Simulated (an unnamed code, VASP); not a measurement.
**C in VASP and in the unnamed code**

```
CELL_PARAMETERS angstrom
0.00000 1.96000 1.64217
1.69514 0.00000 1.64217
1.69514 1.96000 0.00000
ATOMIC_POSITIONS crystal
C 0.50000 0.50000 0.50000
C 0.75000 0.75000 0.75000
```

Change from the starting cell: strain +e along x and -e along y -0.0750, strain +e along z and -e/2 along x and y -0.0700.

Alike in both runs: task single point; functional LDA; k mesh 12 × 12 × 12; occupations gaussian, width 0.05 eV; no spin polarisation.

|  | VASP | unnamed code |
| --- | --- | --- |
| version | VASP 6.6.1 | unnamed code |
| potentials or method | VASP PAW LDA potentials, release 64 (C), cutoff 520 eV | scalar-relativistic, plane waves, PAW |
| valence electrons in the cell | 8 | 8 |

```tsv
	VASP	unnamed code	unnamed code less VASP
gap on the k mesh at the Fermi level (eV)	1.58	1.59	+0.013
least direct gap on the mesh (eV)	3.91	3.91	-0.002
pressure (GPa)	6.7	5.0	-1.68
traceless stress, the component that is largest in VASP (GPa)	-118.86	-119.02	-0.160
```

LDA's correlation is that of Perdew and Zunger in VASP and of Perdew and Wang (1992) in the unnamed code.

How long it took:

- unnamed code: 1.8 s of wall time on 1 thread of an Arm Neoverse V2, started by `dft run input.yaml --threads 1 --pin off --max-ram 2048MiB --backend cpu --events-out ev --progress --plain --runs-dir out`.

Each run was timed once on a shared host, so it is rough. A time includes anything else that the run computed. The unnamed code was a development build. These times show the scale of the cost.
